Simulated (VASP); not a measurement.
# B18N17 (a cell with a defect) in VASP: a series of runs, part 2 of 2

VASP 6.6.1. Earlier steps stand in the parts before.

### Step 4. Single point, PBE

File INCAR:

```
ALGO = Normal ; EDIFF = 1E-6
ENCUT = 520 ; GGA = PE
GGA_COMPAT = False ; ISIF = 2
ISMEAR = -1 ; LASPH = True
LCHARG = False ; LREAL = Auto
LWAVE = False ; NBANDS = 92
NELECT = 136.0 ; NELM = 120
PREC = Accurate ; SIGMA = 0.01
```

File KPOINTS:

```
k-points
0
Gamma
  1 1 1
```

File POSCAR:

```
B18N17
1.0
    7.4650312800      0.0000000000      0.0000000000
   -3.7325156400      6.4649067300      0.0000000000
    0.0000000000      0.0000000000      6.4954828800
B N
18 17
Direct
    0.1687018688      0.2504942558      0.2495914515
    0.1724721607      0.0864963755      0.7491794051
    0.1669995362      0.5836138335      0.2495198633
    0.1672321847      0.4186818330      0.7492346743
    0.1686967056      0.9184339772      0.2495666650
    0.1672389182      0.7490722144      0.7492705454
    0.5010230878      0.2506288285      0.2496059231
    0.4993860658      0.0862974554      0.7492202027
    0.5019059625      0.5854335040      0.2495046219
    0.4993700616      0.4135937472      0.7492315952
    0.5019041418      0.9166970612      0.2494966163
    0.5036998826      0.7521110827      0.7492271306
    0.8353786503      0.2520361187      0.2495263293
    0.8340632785      0.0822226866      0.7491700140
    0.8353823275      0.5835657276      0.2494947689
    0.8365354299      0.4185311735      0.7492202027
    0.8338435792      0.9170365865      0.2494670573
    0.8340605034      0.7523557884      0.7492112734
    0.0617027705      0.1966127360      0.7491720154
    0.2796568731      0.1399461799      0.2497224656
    0.0572799406      0.5289032221      0.7492785509
    0.2794579041      0.4734150279      0.2495504999
    0.0617051743      0.8656063009      0.7492396008
    0.2794533085      0.8062719568      0.2495323335
    0.6129115998      0.4732615841      0.2495578897
    0.6129074328      0.1398788935      0.2495428023
    0.3887387769      0.5239330034      0.7492434496
    0.3887463885      0.8653311229      0.7492574594
    0.6122412972      0.8062354521      0.2494673652
    0.7198321436      0.1967974254      0.7491841777
    0.9462982928      0.1398392951      0.2495246358
    0.7198201504      0.5235436707      0.7492349822
    0.9453669513      0.4727958388      0.2495703599
    0.7240665701      0.8622917906      0.7491794051
    0.9462947661      0.8066875854      0.2494724457
```

Potentials or basis: VASP PAW PBE potentials, release 64 (B, N).

Command:

```console
$ cat potpaw_PBE.64/B/POTCAR potpaw_PBE.64/N/POTCAR > POTCAR
$ mpirun -np 1 vasp_gam > vasp.out
```

OUTCAR:

```text
EDIFF = 1E-6
   ENCUT = 520
   GGA = PE
   ISIF = 2
   ISMEAR = -1
   LASPH = True
   LREAL = Auto
   NELECT = 136.0
   NELM = 120
   PREC = Accurate

 ion  position               nearest neighbor table
   1  0.169  0.250  0.250-  20 1.43  31 1.44  22 1.44
   2  0.172  0.086  0.749-  19 1.43  23 1.43
   3  0.167  0.584  0.250-  33 1.43  22 1.44  24 1.44
   4  0.167  0.419  0.749-  21 1.42  27 1.43  19 1.44
   5  0.169  0.918  0.250-  20 1.43  35 1.44  24 1.44
   6  0.167  0.749  0.749-  21 1.42  28 1.43  23 1.44
   7  0.501  0.251  0.250-  20 1.43  25 1.44  26 1.44
   8  0.499  0.086  0.749-  30 1.43  28 1.43
   9  0.502  0.585  0.250-  29 1.43  22 1.44  25 1.44
  10  0.499  0.414  0.749-  32 1.43  27 1.43
  11  0.502  0.917  0.249-  29 1.43  24 1.44  26 1.44
  12  0.504  0.752  0.749-  34 1.42  28 1.48  27 1.48
  13  0.835  0.252  0.250-  33 1.43  26 1.44  31 1.44
  14  0.834  0.082  0.749-  34 1.42  19 1.47  30 1.48
  15  0.835  0.584  0.249-  33 1.43  25 1.44  35 1.44
  16  0.837  0.419  0.749-  21 1.43  32 1.43  30 1.43
[... 17 lines left out ...]
  34  0.724  0.862  0.749-  18 1.42  14 1.42  12 1.42
  35  0.946  0.807  0.249-   5 1.44  17 1.44  15 1.44

  LATTYP: Found a hexagonal cell.
 ALAT       =     7.4650312800
 C/A-ratio  =     0.8701213212

  Lattice vectors:

 A1 = (   7.4650312800,   0.0000000000,   0.0000000000)
 A2 = (  -3.7325156400,   6.4649067300,   0.0000000000)
 A3 = (   0.0000000000,   0.0000000000,   6.4954828800)

Analysis of symmetry for initial positions (statically):
=====================================================================
 Subroutine PRICEL returns:
 Original cell was already a primitive cell.

 Routine SETGRP: Setting up the symmetry group for a
 hexagonal supercell.

 Subroutine GETGRP returns: Found  1 space group operations
 (whereof  1 operations were pure point group operations)
 out of a pool of 24 trial point group operations.

The static configuration has the point symmetry C_1 .

Analysis of symmetry for dynamics (positions and initial velocities):
=====================================================================
 Subroutine PRICEL returns:
 Original cell was already a primitive cell.

 Routine SETGRP: Setting up the symmetry group for a
 hexagonal supercell.

 Subroutine GETGRP returns: Found  1 space group operations
 (whereof  1 operations were pure point group operations)
 out of a pool of 24 trial point group operations.

The dynamic configuration has the point symmetry C_1 .

 Subroutine INISYM returns: Found  1 space group operations
 (whereof  1 operations are pure point group operations),
 and found     1 'primitive' translations

----------------------------------------------------------------------------------------

                                     Primitive cell

  volume of cell :     313.4768

  direct lattice vectors                    reciprocal lattice vectors
     7.465031280  0.000000000  0.000000000     0.133957912  0.077340636  0.000000000
    -3.732515640  6.464906730  0.000000000     0.000000000  0.154681273  0.000000000
[... 98 lines left out ...]
  Shift w.r.t. Gamma in fractional coordinates (k-lattice)
     0.000000000  0.000000000  0.000000000

 Subroutine IBZKPT returns following result:
 ===========================================

 Found      1 irreducible k-points:

 Following reciprocal coordinates:
            Coordinates               Weight
  0.000000  0.000000  0.000000      1.000000
   k-points           NKPTS =      1   k-points in BZ     NKDIM =      1   number of bands    NBANDS=     92
   number of dos      NEDOS =    301   number of ions     NIONS =     35
   total plane-waves  NPLWV = 150528
   dimension x,y,z NGX =    56 NGY =   56 NGZ =   48
   dimension x,y,z NGXF=   112 NGYF=  112 NGZF=   96
   ions per type =              18  17
   NGX,Y,Z   is equivalent  to a cutoff of  12.47, 12.47, 12.29 a.u.
   NGXF,Y,Z  is equivalent  to a cutoff of  24.94, 24.94, 24.57 a.u.
 SYSTEM =  unknown system
   PREC   = accura    normal or accurate (medium, high low for compatibility)
   ISTART =      0    job   : 0-new  1-cont  2-samecut
   ICHARG =      2    charge: 1-file 2-atom 10-const
   ISPIN  =      1    spin polarized calculation?
   LNONCOLLINEAR =      F non collinear calculations
   LSORBIT =      F    spin-orbit coupling
   LASPH  =      T    aspherical Exc in radial PAW
   ENCUT  =  520.0 eV  38.22 Ry    6.18 a.u.  13.88 13.88 12.08*2*pi/ulx,y,z
   NELM   =    120;   NELMIN=  2; NELMDL= -5     # of ELM steps
   EDIFF  = 0.1E-05   stopping-criterion for ELM
   LREAL  =      T    real-space projection
   EDIFFG = 0.1E-04   stopping-criterion for IOM
   NSW    =      0    number of steps for IOM
   IBRION =     -1    ionic relax: 0-MD 1-quasi-New 2-CG
   NFREE  =      0    steps in history (QN), initial steepest desc. (CG)
   ISIF   =      2    stress and relaxation
   ISYM   =      2    0-nonsym 1-usesym 2-fastsym
   POTIM  = 0.5000    time-step for ionic-motion
   TEBEG  =    0.0;   TEEND  =   0.0 temperature during run
   PSTRESS=    0.0 pullay stress
   NELECT =     136.0000    total number of electrons
   NUPDOWN=      -1.0000    fix difference up-down
   EMIN   =  10.00;   EMAX   =-10.00  energy-range for DOS
   EFERMI =   0.00;   METHOD = LEGACY
   ISMEAR =    -1;   SIGMA  =   0.01  broadening in eV -4-tet -1-fermi 0-gaus
   EFERMI_NEDOS =   21; number of points for ismear=-14 and -15
   IALGO  =     38    algorithm
   IMIX   =      4    mixing-type and parameters
     AMIX     =   0.40;   BMIX     =  1.00
     AMIX_MAG =   1.60;   BMIX_MAG =  1.00
  volume/ion in A,a.u.               =       8.96        60.44
  Fermi-wavevector in a.u.,A,eV,Ry     =   1.239327  2.341989 20.897626  1.535932
  Thomas-Fermi vector in A             =   2.373815
   LORBIT       =      0    0 simple, 1 ext, 2 COOP (PROOUT), +10 PAW based schemes
   GGA     = PE    functional components
   LHFCALC =     F    Hartree Fock is set to
   AEXX    =    0.0000 exact exchange contribution
   IVDW    =     0    specifies the selected vdW correction
   LEPSILON=     F    determine dielectric tensor
   LRPA    =     F    only Hartree local field effects (RPA)
 non-spin polarized calculation
  energy-cutoff  :      520.00
  volume of cell :      313.48
 maximum number of plane-waves:      4207
 NGX is ok and might be reduce to    54

 number of electron     136.0000002 magnetization

 Free energy of the ion-electron system (eV)
  ---------------------------------------------------
  ext. energy  EPLUGINS =         0.00000000
  ---------------------------------------------------
  free energy    TOTEN  =      -308.94593684 eV

  energy without entropy =     -308.92979906  energy(sigma->0) =     -308.93786795

 E-fermi :   2.5145     XC(G=0):  -9.9922

 val. band max:        2.4962681053   @ k =   0.0000   0.0000   0.0000
 cond. band min:       2.5327129850   @ k =   0.0000   0.0000   0.0000
 fundamental gap:      0.0364448797
 Fermi energy:         2.5144905452

 k-point     1 :       0.0000    0.0000    0.0000
  band No.  band energies     occupation
      1     -15.5166      2.00000
      2     -15.1802      2.00000
      3     -13.7635      2.00000
      4     -13.7605      2.00000
      5     -13.6614      2.00000
      6     -13.6538      2.00000
[... 72 lines left out ...]
     79       9.0014      0.00000
     80       9.1032      0.00000
 [bands above 80 left out]

------------------------ aborting loop because EDIFF is reached ----------------------------------------

  FORCE on cell =-STRESS in cart. coord.  units (eV):
  Direction    XX          YY          ZZ          XY          YZ          ZX
  --------------------------------------------------------------------------------------
  -------------------------------------------------------------------------------------
  Total      -12.3007474    -11.7684426    -12.0641950     -0.4676548      0.0014907      0.0000293
  in kB      -62.8690276    -60.1484219    -61.6600101     -2.3901800      0.0076190      0.0001496
  external PRESSURE =     -61.5591532 kB  Pullay stress =       0.0000000 kB

 VOLUME and BASIS-vectors are now :
 -----------------------------------------------------------------------------
  energy-cutoff  :      520.00
  volume of cell :      313.48
      direct lattice vectors                 reciprocal lattice vectors
     7.465031280  0.000000000  0.000000000     0.133957912  0.077340636  0.000000000
    -3.732515640  6.464906730  0.000000000     0.000000000  0.154681273  0.000000000
     0.000000000  0.000000000  6.495482880     0.000000000  0.000000000  0.153953142

 POSITION                                       TOTAL-FORCE (eV/Angst)
 -----------------------------------------------------------------------------------
      0.32439      1.61942      1.62122        -0.001614     -0.003818     -0.000041
      0.96466      0.55919      4.86628         0.026485      0.014717      0.001730
     -0.93169      3.77301      1.62075        -0.004242     -0.001982      0.001008
     -0.31434      2.70674      4.86664        -0.000357      0.000881      0.001281
     -2.16874      5.93759      1.62106        -0.004055      0.002382     -0.000375
     -1.54748      4.84268      4.86687         0.000725     -0.000911      0.001206
[... 27 lines left out ...]
      2.18666      5.57464      4.86628        -0.003973     -0.001778      0.001413
      4.05315      5.21516      1.62044         0.003948      0.001490     -0.000257
 -----------------------------------------------------------------------------------
    total drift:                                0.004643      0.001207     -0.001622

  FREE ENERGIE OF THE ION-ELECTRON SYSTEM (eV)
  ---------------------------------------------------
  free  energy   TOTEN  =      -308.9459368444 eV

  energy  without entropy=     -308.9297990641  energy(sigma->0) =     -308.93786795
```

Wall time 2.2 min (1 thread of Intel Xeon 8481C, shared host); peak memory 0.35 GiB.

Results:

* Free energy: -308.9459 eV
* Largest force: 0.030 eV/Å

Forces in eV/Å, atoms in the order of the input:
```
B   -0.002 -0.004  0.000
B    0.026  0.015  0.002
B   -0.004 -0.002  0.001
B    0.000  0.001  0.001
B   -0.004  0.002  0.000
B    0.001 -0.001  0.001
B   -0.003 -0.002  0.000
B   -0.020  0.015  0.001
B   -0.003  0.004  0.000
B    0.004 -0.024  0.001
B    0.001 -0.003  0.000
B    0.003  0.000  0.001
B   -0.001  0.000 -0.001
B    0.000  0.002  0.001
B   -0.001  0.001  0.001
B    0.002  0.001  0.002
B   -0.006 -0.003  0.000
B    0.002 -0.001  0.002
N   -0.002  0.007  0.001
N    0.001 -0.001 -0.002
N   -0.002 -0.002  0.000
N    0.001 -0.001 -0.002
N    0.005 -0.005 -0.001
N    0.001  0.001 -0.001
N    0.003 -0.002 -0.002
N    0.001  0.003 -0.001
N   -0.005 -0.003  0.001
N   -0.006 -0.003  0.000
N    0.004  0.002 -0.002
N   -0.003  0.003  0.001
N    0.004  0.001 -0.001
N    0.000 -0.002  0.000
N    0.002  0.000 -0.004
N   -0.004 -0.002  0.001
N    0.004  0.001  0.000
```

Caveat: the k points lie up to 0.97 Å⁻¹ apart, too coarse for converged energies, forces and pressures; the cell carries a net charge on a neutralising background, which shifts energy and pressure; the cell is charged against a uniform background, so pressure and absolute levels hang on convention.

### Step 5. Single point, PBE

File INCAR:

```
  ALGO = Normal
  EDIFF = 1E-6
  ENCUT = 520
  GGA = PE
  GGA_COMPAT = False
  ISIF = 2
  ISMEAR = -1
  LASPH = True
  LCHARG = False
  LREAL = Auto
  LWAVE = False
  NBANDS = 92
  NELECT = 136.0
  NELM = 120
  PREC = Accurate
  SIGMA = 0.01
```

KPOINTS is that of step 4.

File POSCAR:

```
B18N17
1.0
    7.4650312809      0.0000000000      0.0000000000
   -3.7325156404      6.4649067293      0.0000000000
    0.0000000000      0.0000000000      6.4954828800
B N
18 17
Direct
    0.1665682127      0.2501483542      0.2493643700
    0.1692262433      0.0858420199      0.7493937094
    0.1690246752      0.5864551766      0.2493621919
    0.1692231794      0.4173955814      0.7493744232
    0.1690153720      0.9163044323      0.2493703191
    0.1707225106      0.7523658075      0.7493509206
    0.5036942375      0.2550533577      0.2493559023
    0.5026920653      0.0839939529      0.7493863815
    0.5036801786      0.5823874651      0.2493663848
    0.5035593607      0.4187809053      0.7494035238
    0.4993861994      0.9165729494      0.2493611443
    0.5026900038      0.7527057065      0.7493774313
    0.8358642557      0.2500010536      0.2493848633
    0.8375695009      0.0857845057      0.7493934097
    0.8305688713      0.5821594411      0.2494008238
    0.8358920379      0.4189065949      0.7493959480
    0.8358422334      0.9196115514      0.2493633228
    0.8359020415      0.7509925801      0.7494310114
    0.0592132449      0.1966121424      0.7493753731
    0.2832667017      0.1451200101      0.2493614014
    0.0582718349      0.5295582964      0.7493664037
    0.2832575798      0.4718796338      0.2493529005
    0.0582808810      0.8627252813      0.7494087419
    0.2790369322      0.8063898887      0.2493568542
    0.3916775344      0.1961572651      0.7494067350
    0.6143604027      0.1447444262      0.2493729240
    0.3916686544      0.5295205619      0.7493953799
    0.3923286103      0.8631660964      0.7493275773
    0.6143447863      0.8033617140      0.2493748109
    0.7251203582      0.1959863732      0.7494076952
    0.9458344299      0.1397908762      0.2493695126
    0.7249308565      0.5294651987      0.7494027643
    0.9413805351      0.4720667605      0.2493915869
    0.7251217609      0.8631296482      0.7494189802
    0.9413707872      0.8030674212      0.2493884455
```

Command:

```console
$ cat potpaw_PBE.64/B/POTCAR potpaw_PBE.64/N/POTCAR > POTCAR
$ mpirun -np 1 vasp_gam > vasp.out
```

Wall time 2 min (1 thread of Intel Xeon 8481C, shared host); peak memory 0.34 GiB.

The run converged. Its results:

```
Free energy   : -308.9459 eV
Largest force : 0.026 eV/Å
```

Forces on the atoms (eV/Å):
```
B   -0.008 -0.003  0.000
B   -0.010  0.005  0.000
B   -0.001 -0.003  0.001
B    0.001 -0.013  0.000
B   -0.002  0.001  0.000
B    0.009  0.006  0.001
B   -0.001  0.025  0.001
B    0.000 -0.012 -0.001
B    0.023 -0.011  0.001
B    0.007  0.005  0.000
B    0.002 -0.001  0.000
B   -0.007  0.003  0.000
B    0.002 -0.005 -0.001
B    0.009  0.005  0.000
B   -0.022 -0.010 -0.001
B   -0.007  0.006  0.000
B    0.001  0.004  0.001
B    0.001 -0.010 -0.001
N    0.002  0.000  0.000
N   -0.002  0.004  0.000
N   -0.002  0.002  0.000
N    0.004 -0.003  0.001
N    0.000 -0.002 -0.001
N   -0.001 -0.001  0.000
N   -0.002  0.001  0.000
N    0.006  0.003 -0.001
N    0.002 -0.001 -0.001
N    0.000  0.002  0.001
N    0.006  0.003  0.000
N   -0.003  0.000  0.000
N   -0.002 -0.001  0.000
N   -0.001  0.000  0.001
N    0.002 -0.004  0.000
N   -0.002  0.000  0.000
N   -0.002  0.003 -0.001
```

Levels at points of the mesh, in eV from the Fermi level:
```csv
k point,band 66,band 67,band 68,band 69,band 70,band 71
"(0.00, 0.00, 0.00)",-1.13,-0.73,-0.02,0.02,3.60,4.34
```

Caveat: the k points lie up to 0.97 Å⁻¹ apart, too coarse for converged energies, forces and pressures; the cell carries a net charge on a neutralising background, which shifts energy and pressure; the cell is charged against a uniform background, so pressure and absolute levels hang on convention.
